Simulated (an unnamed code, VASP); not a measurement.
**Two plane-wave programs on GaP**

INCAR

```
PREC     = Accurate       # precision mode
ENCUT    = 500            # plane-wave cutoff, eV
EDIFF    = 1E-6           # SCF threshold, eV
ISMEAR   = 0              # smearing method
SIGMA    = 0.02           # smearing width, eV
LREAL    = F              # projectors in reciprocal space
LASPH    = T              # aspherical terms in the spheres
NELM     = 120            # most SCF steps
ALGO     = Normal         # electronic algorithm
ISIF     = 2              # what is computed and relaxed
LWAVE    = F              # write WAVECAR
LCHARG   = T              # write CHGCAR
GGA      = PS             # functional
LELF     = T              # ELF
LVHAR    = T            
NBANDS   = 16             # bands
GGA_COMPAT= F
```

Contents of KPOINTS:

```
regular mesh
0
Gamma
  8 8 8
```

File POSCAR:

```
GaP
1.0
   -0.0125088975      2.7506220775      2.7561815875
    2.7538106200     -0.0136807550      2.7573534450
    2.7390670175      2.7370503325      0.0010628475
Ga P
1 1
Direct
    0.0001339327     -0.0179708284      0.0077625906
    0.7498660673      0.7679708284      0.7422374094
```

Input for the unnamed code:

```yaml
crystal:
  lattice:
    - [-0.0125088975, 2.7506220775, 2.7561815875]
    - [2.75381062, -0.013680755, 2.757353445]
    - [2.7390670175, 2.7370503325, 0.0010628475]
  atoms:
    - { symbol: Ga, position: [0.0001339327, -0.0179708284, 0.0077625906] }
    - { symbol: P, position: [0.7498660673, 0.7679708284, 0.7422374094] }
basis:
  ecutwfc: 420
kpoints:
  mp_grid: { grid: [8, 8, 8] }
hamiltonian:
  xc: pbesol
scf:
  occupations: { method: gaussian, width: 0.02 }
output:
  forces: true
  stress: true
  eigenvalues: true
```

Change from the starting cell: all atoms moved at random, cell strained at random.

Alike in both runs: task single point; functional PBEsol; k mesh 8 × 8 × 8; occupations gaussian, width 0.02 eV; no spin polarisation.

```csv
,VASP,unnamed code
version,VASP 6.6.1,unnamed code
potentials or method,"VASP PAW PBE potentials, release 64 (Ga_d, P), cutoff 500 eV","scalar-relativistic, plane waves, PAW"
valence electrons in the cell,18,18
```

VASP gave:

| Quantity | Value |
| --- | --- |
| gap on the k mesh at the Fermi level (eV) | 0.98 |
| least direct gap on the mesh (eV) | 1.16 |
| pressure (GPa) | -2.4 |
| traceless stress, the component that is largest in VASP (GPa) | 2.95 |
| rms of the force components (eV/Å) | 0.579 |

Q: Estimate the unnamed code's values.

A: gap on the k mesh at the Fermi level (eV): 0.97; least direct gap on the mesh (eV): 1.16; pressure (GPa): -2.4; traceless stress, the component that is largest in VASP (GPa): 3.00; rms of the force components (eV/Å): 0.584.

VASP's potentials were made for PBE, not for PBEsol. Atom by atom the forces differ by 0.005 eV/Å (rms over components).

Cost of the runs:

- unnamed code: 27 s of wall time on 1 thread (processor not recorded), started by `dft run input.yaml --threads 1 --pin off --max-ram 1331MiB --backend cpu --events-out ev --progress --plain --runs-dir out`.

Each time is that of a single run on a host shared with other jobs, which can slow it. A time includes anything else that the run computed. The unnamed code was a development build. These times show the scale of the cost.
